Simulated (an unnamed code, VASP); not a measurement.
**Two plane-wave programs on Co**

```
Co
1.0
     3.38821    0.00000    0.00000
     0.00000    3.38821    0.00000
     0.00000    0.00000    5.68787
Co
5
Direct
  0.24620 0.24620 0.15838
  0.24620 0.75380 0.84162
  0.75380 0.24620 0.84162
  0.75380 0.75380 0.15838
  0.50000 0.50000 0.50000
```

Alike in both runs: functional PBE; k mesh 6 × 6 × 4; occupations gaussian, width 0.1 eV; collinear spin.

The unnamed code relaxed the structure, and its values are those at the end. VASP's run is a single point on that final structure, the one shown.

```csv
,VASP,unnamed code
version,VASP 6.6.1,unnamed code
potentials or method,"VASP PAW PBE potentials, release 64 (Co)","scalar-relativistic, plane waves, PAW"
plane-wave cutoff (eV),600,420
valence electrons in the cell,45,85
```

|  | VASP | unnamed code | unnamed code less VASP |
| --- | --- | --- | --- |
| gap on the k mesh at the Fermi level (eV) | none | none | - |
| pressure (GPa) | -0.8 | -0.1 | +0.70 |
| rms of the force components (eV/Å) | 0.013 | 0.023 | +0.0091 |
| net moment per atom (μB) | 1.74 | 1.75 | +0.014 |
| size of the moment on the site where the two differ most (μB) | 1.71 | 1.76 | +0.047 |

Site moments also hang on the region over which each program counts them. A gap of «none» marks a metal or a gap that the smearing closes. The functional is the same, so the differences come from potentials, cutoffs and numerics. VASP's potentials hold 45 valence electrons a cell and the unnamed code's 85, so a difference there can come from the potentials and not from the codes.
